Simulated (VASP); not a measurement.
Hf18H4CO37, 60 atoms in the cell. The cell holds a slab with vacuum, 60 atoms: a = 10.776 Å, b = 10.776 Å, c = 19.899 Å, α = 90.00°, β = 90.00°, γ = 60.00°. 

* Program: VASP 6.6.1
* Task: single point
* Functional: PBE
* Dispersion: D3(BJ)
* Potentials or basis: VASP PAW PBE potentials, release 64 (Hf_pv, O, C, H)
* Cutoff: 520 eV
* k mesh: 1 × 1 × 1
* Occupations: gaussian, width 0.03 eV
* Spin: no spin polarisation
* Dipole correction: no
* Further INCAR settings: LREAL = Auto; ALGO = Normal; EDIFF = 1e-06; NBANDS = 241; NELMDL = -8

Potentials or basis: VASP PAW PBE potentials, release 64 (Hf_pv, O, C, H).

Launch:

```bash
$ cat potpaw_PBE.64/Hf_pv/POTCAR potpaw_PBE.64/O/POTCAR potpaw_PBE.64/C/POTCAR potpaw_PBE.64/H/POTCAR > POTCAR
$ mpirun -np 1 vasp_gam > vasp.out
```

Hardware: 1 thread of Intel(R) Xeon(R) Platinum 8259CL CPU @ 2.50GHz (Skylake/Cascade Lake), with other jobs on the host.

Task: Estimate the wall time of this run.

Result: Wall time 25 min on 1 thread of Intel(R) Xeon(R) Platinum 8259CL CPU @ 2.50GHz (Skylake/Cascade Lake), with other jobs on the host, peak memory 1.8 GiB. Counts: scf iterations 32, k points 1.
